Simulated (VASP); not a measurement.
Input of a VASP 6.6.1 run:

INCAR

```
SYSTEM = TiMo4
  PREC = Accurate
  ENCUT = 500
  EDIFF = 1E-6
  ISMEAR = 0
  SIGMA = 0.2
  LREAL = .FALSE.
  LASPH = .TRUE.
  NELM = 120
  ALGO = Normal
  ISIF = 2
  LWAVE = .FALSE.
  LCHARG = .TRUE.
  GGA = PE
  LELF = .TRUE.
  LVHAR = .TRUE.
  NBANDS = 42
  GGA_COMPAT = .FALSE.
```

The input KPOINTS:

```
Automatic mesh
0
G
  4 4 4
  0 0 0
```

Contents of POSCAR:

```
TiMo4
1.0
    5.2601479166     -0.0000000033      0.0000000000
   -2.6300739555      4.5554217251      0.0000000000
    0.0000000000      0.0000000000      4.4104852016
Ti Mo
1 4
Direct
    0.0000000000      0.0000000000      0.5000000000
    0.5000000000      0.0000000000      0.5000000000
    0.0000000000      0.5000000000      0.5000000000
    0.5000000000      0.5000000000      0.5000000000
    0.0000000000      0.0000000000      0.0000000000
```

Potentials or basis: VASP PAW PBE potentials, release 64 (Ti_sv, Mo_sv).

Command:

```sh
$ cat potpaw_PBE.64/Ti_sv/POTCAR potpaw_PBE.64/Mo_sv/POTCAR > POTCAR
$ mpirun -np 1 vasp_std > vasp.out
```

(1) Predict the pressure.

(2) What does it give for the band gap on the k mesh?

Answers

(1) 0.2 GPa.

(2) zero (bands 34 and 35 overlap by 1.15 eV).

Cost: the PBE single point behind this (5 atoms in its input) took 67 s of wall time on one MPI rank of Intel Xeon 8481C. The host was shared with other jobs.
